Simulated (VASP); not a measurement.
Crystal: B2Ru3.

```xyz
5
Lattice="4.1970 0.0000 0.0000 -2.0985 3.6347 0.0000 0.0000 0.0000 3.9152" Properties=species:S:1:pos:R:3 pbc="T T T"
B     0.0000    2.4231    1.1437
B     2.0985    1.2116    1.1437
Ru    0.0000    2.4231    2.8145
Ru    2.0985    1.2116    2.8145
Ru    0.0000    0.0000    1.0987
```

The cell was generated, and may not be a known phase.

```yaml
Program: VASP 6.6.1
Task: relaxation of cell and atoms
Functional: PBE
Potentials_or_basis: VASP PAW PBE potentials, release 64 (B, Ru_pv)
Cutoff: 500 eV
k_mesh: 5 × 5 × 4
Occupations: gaussian, width 0.2 eV
Spin: no spin polarisation
```

At the start: pressure 23.7 GPa; volume 11.94 Å³/atom.

Q: Where does the relaxation end?

A: Over 15 steps the energy falls by 560.4 meV/atom and the volume is 12.00 Å³/atom (+0.4 %); space group P6mm (No. 183, to 0.1 Å) before, P6/mmm (No. 191, to 0.1 Å).

Step by step:
```csv
step,energy change (eV),largest force (eV/Å),pressure (GPa),volume (Å³)
1,0.0000,9.3794,23.74,59.72
2,0.8936,5.9777,-2.20,74.83
3,-0.6288,3.2638,-11.65,71.24
4,-1.3641,2.2453,-15.11,69.04
5,-2.5042,0.8067,-13.89,64.40
6,-2.5752,0.8772,-5.92,62.07
7,-2.6235,0.2581,-10.53,63.16
8,-2.6281,0.3043,-9.72,62.93
9,-2.7121,0.3397,11.00,57.58
10,-2.7827,0.2335,1.62,59.62
11,-2.7974,0.1601,-0.30,60.02
12,-2.7976,0.1657,-0.10,59.98
13,-2.7991,0.1436,0.02,59.95
14,-2.8009,0.1007,0.37,59.86
15,-2.8018,0.0553,-0.14,59.98
```

Final structure:
```
CELL_PARAMETERS angstrom
4.06913 0.00000 0.00000
-2.03457 3.52397 0.00000
0.00000 0.00000 4.18319
ATOMIC_POSITIONS crystal
B 0.33333 0.66667 0.26060
B 0.66667 0.33333 0.26060
Ru 0.33333 0.66667 0.75981
Ru 0.66667 0.33333 0.75981
Ru 0.00000 0.00000 0.26176
```

Caveat: the k points lie up to 0.38 Å⁻¹ apart in the final cell, too coarse for converged energies and pressures of a metal; the relaxation stopped at a loose force limit of 0.08 eV/Å, so its end isn't a converged minimum.

Timing: the PBE cell relaxation behind this (5 atoms in its input) took 5.7 min of wall time on one MPI rank of Intel Xeon (Emerald Rapids). Command: `mpirun -np 1 vasp_std > vasp.out`. The host was shared with other jobs.
